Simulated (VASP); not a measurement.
Set up this calculation in VASP 6.6.1, as the native input.

```
Task                   : single point
Functional             : PBE
Potentials or basis    : VASP PAW PBE potentials, release 64 (Mg, O)
Cutoff                 : 520 eV
k mesh                 : 9 × 9 × 1
Occupations            : gaussian, width 0.02 eV
Spin                   : no spin polarisation
Dipole correction      : yes
Further INCAR settings : ALGO = Normal; EDIFF = 1e-06; NBANDS = 11; NELMDL = -8
```

The structure of MgO lies in POSCAR:

```
MgO
1.0
    3.2210000000      0.0000000000      0.0000000000
   -1.6105000000      2.7894678256      0.0000000000
    0.0000000000      0.0000000000     28.0000000000
Mg O
1 1
Direct
    0.3333333333      0.6666666667      0.5000000000
    0.6666666667      0.3333333333      0.5000000000
```

The input as run:

INCAR

```
PREC = Accurate
ENCUT = 520
EDIFF = 1E-6
ISMEAR = 0
SIGMA = 0.02
LREAL = F
LASPH = T
NELM = 120
ALGO = Normal
ISIF = 2
LWAVE = F
LCHARG = F
LDIPOL = T
IDIPOL = 3
DIPOL = 0.5 0.5 0.500
GGA = PE
NBANDS = 11
GGA_COMPAT = F
NELMDL = -8
```

KPOINTS

```
Automatic mesh
0
Gamma
  9 9 1
```

Potentials or basis: VASP PAW PBE potentials, release 64 (Mg, O).

Command:

```sh
$ cat potpaw_PBE.64/Mg/POTCAR potpaw_PBE.64/O/POTCAR > POTCAR
$ mpirun -np 1 vasp_std > vasp.out
```

It gave:

```
Band gap on the k mesh : 3.55 eV (least direct gap 3.82 eV)
```

Run time: 78 s on 1 thread of Intel Xeon 8481C, with other jobs on the host, peak memory 0.34 GiB.
